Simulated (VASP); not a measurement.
# H4C in VASP: relaxation of the atoms with PBE

Aim: the relaxation of the atoms of H4C with PBE.

Program: VASP 6.6.1. These are calculated values, not measurements. Logs are shortened: lines on timing, memory, paths and dates and some standing lists are left out, and cuts for length are marked.

**1. The cell of the first run**

The cell holds a disordered packing, 40 atoms: a = 8.685 Å, b = 8.685 Å, c = 8.685 Å, α = 90.00°, β = 90.00°, γ = 90.00°.

**2. Relaxation of the atoms, PBE**

The input, INCAR:

```
PREC = Accurate ; ENCUT = 640
EDIFF = 1E-7 ; ISMEAR = -1
SIGMA = 0.05 ; LREAL = Auto
LASPH = True ; NELM = 300
ALGO = All ; ISIF = 2
LWAVE = False ; LCHARG = False
GGA = PE ; IBRION = 2
NSW = 35 ; EDIFFG = -0.3
GGA_COMPAT = False ; NELMIN = 4
ISEARCH = 1
```

The input, KPOINTS:

```
Automatic mesh
0
Gamma
  1 1 1
```

The input, POSCAR:

```
H4C
1.0
    8.6854290000      0.0000000000      0.0000000000
    0.0000000000      8.6854290000      0.0000000000
    0.0000000000      0.0000000000      8.6854290000
C H
8 32
Direct
    0.1456649000      0.6406876000      0.6821714000
    0.1083455000      0.1728023000      0.1071594000
    0.4850089000      0.5601801000      0.6002209000
    0.6636617000      0.4728154000      0.1291306000
    0.8483200000      0.4307372000      0.4798698000
    0.7462385000      0.6691730000      0.7263218000
    0.0146906000      0.7326297000      0.0736259000
    0.5486031000      0.8786085000      0.1592853000
    0.2083909000      0.5367688000      0.7138930000
    0.0969134000      0.6931871000      0.7851619000
    0.0533030000      0.6111285000      0.6025758000
    0.2240524000      0.7216661000      0.6270550000
    0.0260650000      0.2658354000      0.0894196000
    0.1844176000      0.1647256000      0.0077224000
    0.0466026000      0.0645313000      0.1214821000
    0.1762966000      0.1961169000      0.2100137000
    0.4305660000      0.4471513000      0.6008532000
    0.5992742000      0.5512748000      0.5491908000
    0.4949514000      0.6024682000      0.7179188000
    0.4152441000      0.6398261000      0.5329207000
    0.6871682000      0.4100035000      0.2351591000
    0.6093320000      0.3959688000      0.0461679000
    0.7712885000      0.5163424000      0.0815721000
    0.5868582000      0.5689468000      0.1536234000
    0.9409287000      0.3916067000      0.4048208000
    0.8245952000      0.3429331000      0.5662845000
    0.7450491000      0.4512533000      0.4116485000
    0.8827070000      0.5371557000      0.5367255000
    0.8460367000      0.7220215000      0.7809778000
    0.7272124000      0.7219020000      0.6140828000
    0.6450131000      0.6865266000      0.7983788000
    0.7666916000      0.5462417000      0.7118477000
    0.0674350000      0.8192708000      0.1474587000
   -0.0226797000      0.6353241000      0.1434471000
    0.0983542000      0.6934948000     -0.0112787000
   -0.0843470000      0.7824291000      0.0148765000
    0.5707614000      0.9881291000      0.2163308000
    0.4314820000      0.8413105000      0.1844137000
    0.6297688000      0.7925341000      0.2010376000
    0.5624002000      0.8924604000      0.0353591000
```

Potentials or basis: VASP PAW PBE potentials, release 64 (C, H).

Run with:

```sh
> cat potpaw_PBE.64/C/POTCAR potpaw_PBE.64/H/POTCAR > POTCAR
> mpirun -np 4 vasp_gam > vasp.out
```

OUTCAR:

```text
PREC = Accurate
   ENCUT = 640
   EDIFF = 1E-7
   ISMEAR = -1
   LREAL = Auto
   LASPH = True
   NELM = 300
   ISIF = 2
   GGA = PE
   IBRION = 2
   NSW = 35
   EDIFFG = -0.3
   NELMIN = 4

 ion  position               nearest neighbor table
   1  0.146  0.641  0.682-  11 1.09   9 1.09  12 1.09  10 1.09
   2  0.108  0.173  0.107-  14 1.09  16 1.09  15 1.09  13 1.09
   3  0.485  0.560  0.600-  20 1.09  19 1.09  18 1.09  17 1.09
   4  0.664  0.473  0.129-  24 1.09  22 1.09  21 1.09  23 1.09
   5  0.848  0.431  0.480-  25 1.09  26 1.09  28 1.09  27 1.09
   6  0.746  0.669  0.726-  29 1.09  30 1.09  32 1.09  31 1.09
   7  0.015  0.733  0.074-  36 1.09  34 1.09  35 1.09  33 1.09
   8  0.549  0.879  0.159-  39 1.09  38 1.09  40 1.09  37 1.09
   9  0.208  0.537  0.714-   1 1.09
  10  0.097  0.693  0.785-   1 1.09
  11  0.053  0.611  0.603-   1 1.09
  12  0.224  0.722  0.627-   1 1.09
  13  0.026  0.266  0.089-   2 1.09
  14  0.184  0.165  0.008-   2 1.09
[... 24 lines left out ...]
  39  0.630  0.793  0.201-   8 1.09
  40  0.562  0.892  0.035-   8 1.09

  LATTYP: Found a simple cubic cell.
 ALAT       =     8.6854290000

  Lattice vectors:

 A1 = (   8.6854290000,   0.0000000000,   0.0000000000)
 A2 = (   0.0000000000,   8.6854290000,   0.0000000000)
 A3 = (   0.0000000000,   0.0000000000,   8.6854290000)

Analysis of symmetry for initial positions (statically):
=====================================================================
 Subroutine PRICEL returns:
 Original cell was already a primitive cell.

 Routine SETGRP: Setting up the symmetry group for a
 simple cubic supercell.

 Subroutine GETGRP returns: Found  1 space group operations
 (whereof  1 operations were pure point group operations)
 out of a pool of 48 trial point group operations.

The static configuration has the point symmetry C_1 .

Analysis of symmetry for dynamics (positions and initial velocities):
=====================================================================
 Subroutine PRICEL returns:
 Original cell was already a primitive cell.

 Routine SETGRP: Setting up the symmetry group for a
 simple cubic supercell.

 Subroutine GETGRP returns: Found  1 space group operations
 (whereof  1 operations were pure point group operations)
 out of a pool of 48 trial point group operations.

The dynamic configuration has the point symmetry C_1 .

[... 168 lines left out ...]
   IMIX   =      4    mixing-type and parameters
     AMIX     =   0.40;   BMIX     =  1.00
     AMIX_MAG =   1.60;   BMIX_MAG =  1.00
  volume/ion in A,a.u.               =      16.38       110.54
  Fermi-wavevector in a.u.,A,eV,Ry     =   0.753952  1.424762  7.734140  0.568443
  Thomas-Fermi vector in A             =   1.851508
   LORBIT       =      0    0 simple, 1 ext, 2 COOP (PROOUT), +10 PAW based schemes
   GGA     = PE    functional components
   LHFCALC =     F    Hartree Fock is set to
   AEXX    =    0.0000 exact exchange contribution
   IVDW    =     0    specifies the selected vdW correction
   LEPSILON=     F    determine dielectric tensor
   LRPA    =     F    only Hartree local field effects (RPA)
 conjugate gradient relaxation of ions
 non-spin polarized calculation
  energy-cutoff  :      640.00
  volume of cell :      655.20
 maximum number of plane-waves:     11936
 NGX is ok and might be reduce to    70

--------------------------------------- Ionic step        1  -------------------------------------------

 number of electron      63.9999999 magnetization

 Free energy of the ion-electron system (eV)
  ---------------------------------------------------
  ext. energy  EPLUGINS =         0.00000000
  ---------------------------------------------------
  free energy    TOTEN  =      -190.95456331 eV

  energy without entropy =     -190.95456331  energy(sigma->0) =     -190.95456331

------------------------ aborting loop because EDIFF is reached ----------------------------------------

  FORCE on cell =-STRESS in cart. coord.  units (eV):
  Direction    XX          YY          ZZ          XY          YZ          ZX
  --------------------------------------------------------------------------------------
  -------------------------------------------------------------------------------------
  Total        8.6087919      4.3132981      6.0469096      1.0118541      2.2723452      1.1725708
  in kB       21.0513024     10.5474199     14.7866650      2.4743131      5.5566248      2.8673178
  external PRESSURE =      15.4617958 kB  Pullay stress =       0.0000000 kB
[... 203 lines left out ...]
  FREE ENERGIE OF THE ION-ELECTRON SYSTEM (eV)
  ---------------------------------------------------
  free  energy   TOTEN  =      -191.0239458075 eV

  energy  without entropy=     -191.0239458075  energy(sigma->0) =     -191.02394581

[... ionic steps 4 to 31 ...]

--------------------------------------- Ionic step       32  -------------------------------------------

 number of electron      64.0000000 magnetization

------------------------ aborting loop because EDIFF is reached ----------------------------------------
[... 143 lines left out ...]
--------------------------------------- Ionic step       34  -------------------------------------------

 number of electron      64.0000000 magnetization

 Free energy of the ion-electron system (eV)
  ---------------------------------------------------
  ext. energy  EPLUGINS =         0.00000000
  ---------------------------------------------------
  free energy    TOTEN  =      -192.08922481 eV

  energy without entropy =     -192.08922481  energy(sigma->0) =     -192.08922481

 E-fermi :  -5.7110     XC(G=0):  -4.6389

 val. band max:       -6.9618944237   @ k =   0.0000   0.0000   0.0000
 cond. band min:      -0.0135140859   @ k =   0.0000   0.0000   0.0000
 fundamental gap:      6.9483803379
 Fermi energy:        -5.7109652864

 k-point     1 :       0.0000    0.0000    0.0000
  band No.  band energies     occupation
      1     -15.7779      2.00000
      2     -15.5356      2.00000
      3     -15.4846      2.00000
      4     -15.4747      2.00000
      5     -15.4099      2.00000
      6     -15.3417      2.00000
[... 36 lines left out ...]
     43       2.9757      0.00000
     44       3.2299      0.00000
 [bands above 44 left out]

------------------------ aborting loop because EDIFF is reached ----------------------------------------

  FORCE on cell =-STRESS in cart. coord.  units (eV):
  Direction    XX          YY          ZZ          XY          YZ          ZX
  --------------------------------------------------------------------------------------
  -------------------------------------------------------------------------------------
  Total        2.7702583      0.7069969      1.6697507     -0.2803164      0.6638083     -0.0218073
  in kB        6.7741846      1.7288380      4.0830846     -0.6854649      1.6232277     -0.0533261
  external PRESSURE =       4.1953691 kB  Pullay stress =       0.0000000 kB
[... 55 lines left out ...]
  FREE ENERGIE OF THE ION-ELECTRON SYSTEM (eV)
  ---------------------------------------------------
  free  energy   TOTEN  =      -192.0892248143 eV

  energy  without entropy=     -192.0892248143  energy(sigma->0) =     -192.08922481

 reached required accuracy - stopping structural energy minimisation
```

OSZICAR:

```text
N       E                     dE             d eps       ncg     rms           ort
DAV:   1     0.453211180711E+03    0.45321E+03   -0.32329E+04    56   0.114E+03
DAV:   2    -0.129926275494E+03   -0.58314E+03   -0.55260E+03    56   0.212E+02
DAV:   3    -0.214195761520E+03   -0.84269E+02   -0.83805E+02    56   0.857E+01
[... 481 lines left out ...]
CGA:   7    -0.192089199123E+03   -0.95626E-04   -0.95587E-04    56   0.550E-04   0.133E-05
CGA:   8    -0.192089220076E+03   -0.20952E-04   -0.20957E-04    56   0.103E-04  -0.298E-06
CGA:   9    -0.192089223995E+03   -0.39192E-05   -0.39174E-05    56   0.159E-05   0.106E-06
CGA:  10    -0.192089224650E+03   -0.65506E-06   -0.65509E-06    56   0.297E-06  -0.259E-09
CGA:  11    -0.192089224789E+03   -0.13902E-06   -0.14341E-06    56   0.788E-07  -0.389E-07
CGA:  12    -0.192089224814E+03   -0.25410E-07   -0.25480E-07    56   0.131E-07   0.664E-08
  34 F= -.19208922E+03 E0= -.19208922E+03  d E =-.514242E-01
```

It took 6.7 min on 4 MPI ranks of AMD EPYC 9R45 (Zen 5), shared host; peak memory 0.28 GiB.

Results:

* Free energy: -192.0892 eV
* Energy gained by relaxing: 28.4 meV/atom
* Ionic steps: 34
* Pressure after relaxing: 0.4 GPa
* Largest force after relaxing: 0.243 eV/Å
* Band gap on the k mesh: 6.95 eV

Forces on the atoms (eV/Å):
```
C    0.065 -0.065 -0.036
C    0.012  0.026  0.003
C   -0.052 -0.079 -0.080
C    0.013  0.063 -0.012
C   -0.002 -0.053  0.028
C   -0.118 -0.048  0.178
C   -0.027  0.024  0.025
C   -0.029  0.016 -0.004
H   -0.070  0.148 -0.031
H    0.016  0.023 -0.026
H    0.094  0.104  0.090
H   -0.029 -0.040  0.043
H   -0.008  0.049 -0.014
H    0.025  0.001 -0.038
H   -0.026 -0.030  0.004
H    0.017  0.014  0.024
H   -0.038 -0.091 -0.029
H    0.177 -0.032  0.001
H    0.107  0.032  0.087
H   -0.037  0.066 -0.083
H   -0.049  0.044 -0.128
H    0.023  0.039  0.030
H   -0.141 -0.101  0.033
H    0.060 -0.152 -0.045
H    0.015 -0.021  0.004
H    0.033  0.030 -0.032
H    0.072 -0.054  0.000
H   -0.049 -0.083 -0.028
H    0.063  0.127  0.062
H   -0.138  0.034 -0.197
H   -0.033 -0.025 -0.093
H   -0.036  0.027 -0.027
H   -0.025 -0.102  0.005
H    0.051  0.074  0.005
H   -0.069  0.033  0.110
H    0.141 -0.061  0.115
H   -0.010  0.056  0.021
H   -0.025 -0.005  0.024
H    0.028 -0.018  0.031
H    0.000  0.031 -0.020
```

Stress tensor (GPa, compression positive):
```
 0.68 -0.07 -0.01
-0.07  0.17  0.16
-0.01  0.16  0.41
```

Step by step:
| step | energy change (eV) | largest force (eV/Å) | pressure (GPa) |
| --- | --- | --- | --- |
| 1 | 0.0000 | 1.2635 | 1.55 |
| 2 | -0.0590 | 1.9356 | 1.20 |
| 3 | -0.0694 | 1.3773 | 1.29 |
| 4 | -0.1348 | 0.9523 | 1.14 |
| 5 | -0.2436 | 0.5650 | 0.71 |
| 6 | -0.2524 | 0.7832 | 0.56 |
| 7 | -0.3325 | 0.4700 | 0.67 |
| 8 | -0.4064 | 1.6727 | 0.92 |
| 9 | -0.4728 | 0.9538 | 1.05 |
| 10 | -0.5184 | 0.6175 | 1.30 |
| 11 | -0.5875 | 0.6012 | 1.23 |
| 12 | -0.7319 | 0.7744 | 1.00 |
| 13 | -0.7585 | 1.2982 | 0.49 |
| 14 | -0.7881 | 1.0889 | 0.71 |
| 15 | -0.7849 | 1.5643 | 0.63 |
| 16 | -0.8148 | 0.4059 | 0.66 |
| 17 | -0.8420 | 0.3155 | 0.71 |
| 18 | -0.8720 | 0.6499 | 0.84 |
| 19 | -0.8867 | 0.4158 | 0.83 |
| 20 | -0.9033 | 0.4198 | 0.79 |
| 21 | -0.9161 | 0.3607 | 0.73 |
| 22 | -0.9359 | 0.5182 | 0.55 |
| 23 | -0.9516 | 0.3134 | 0.54 |
| 24 | -0.9682 | 1.1081 | 0.52 |
| 25 | -0.9740 | 1.1008 | 0.52 |
| 26 | -0.9902 | 1.0783 | 0.53 |
| 27 | -1.0175 | 1.0379 | 0.53 |
| 28 | -1.0516 | 0.9776 | 0.53 |
| 29 | -1.0390 | 0.9380 | 0.50 |
| 30 | -1.0594 | 0.9485 | 0.53 |
| 31 | -1.0801 | 0.3901 | 0.51 |
| 32 | -1.0832 | 0.5222 | 0.50 |
| 33 | -1.1012 | 0.4117 | 0.48 |
| 34 | -1.1347 | 0.2429 | 0.42 |

Final structure:
```
C H
1.0
     8.68543    0.00000    0.00000
     0.00000    8.68543    0.00000
     0.00000    0.00000    8.68543
C H
8 32
Cartesian
  1.2612 5.7381 5.9525
  0.9511 1.5639 0.9258
  4.0059 4.5575 4.8747
  5.6032 3.9323 0.8599
  7.5350 3.4519 4.0496
  6.6238 6.2279 6.6853
  0.2025 6.3689 0.9271
  4.7440 7.7446 1.4169
  1.7479 4.8101 6.2822
  0.7409 6.1925 6.7961
  0.5423 5.4974 5.1606
  2.0131 6.4340 5.5643
  0.2630 2.3985 0.7607
  1.6166 1.4602 0.0631
  0.3776 0.6426 1.0548
  1.5487 1.7516 1.8241
  3.4545 3.6158 4.8061
  5.0400 4.3994 4.5816
  3.9549 4.9271 5.8992
  3.5461 5.2888 4.2072
  5.7776 3.2267 1.6822
  5.1407 3.4048 0.0162
  6.5618 4.3693 0.5432
  4.9402 4.7414 1.1999
  8.2726 3.0468 3.3489
  7.4209 2.7735 4.9046
  6.5716 3.5623 3.5432
  7.8654 4.4339 4.4043
  7.5555 6.6870 7.0053
  6.4216 6.5320 5.6597
  5.8151 6.5506 7.3511
  6.7305 5.1389 6.7390
  0.6611 7.1076 1.5965
  8.4992 5.5234 1.5091
  0.9545 6.0062 0.2139
  8.0588 6.8401 0.3802
  4.8652 0.0454 1.8740
  3.7430 7.3585 1.6361
  5.4986 7.0613 1.8168
  4.8686 7.8268 0.3324
```

Caveat: the k points lie up to 0.72 Å⁻¹ apart; the relaxation stopped at a loose force limit of 0.3 eV/Å, so its end isn't a converged minimum.
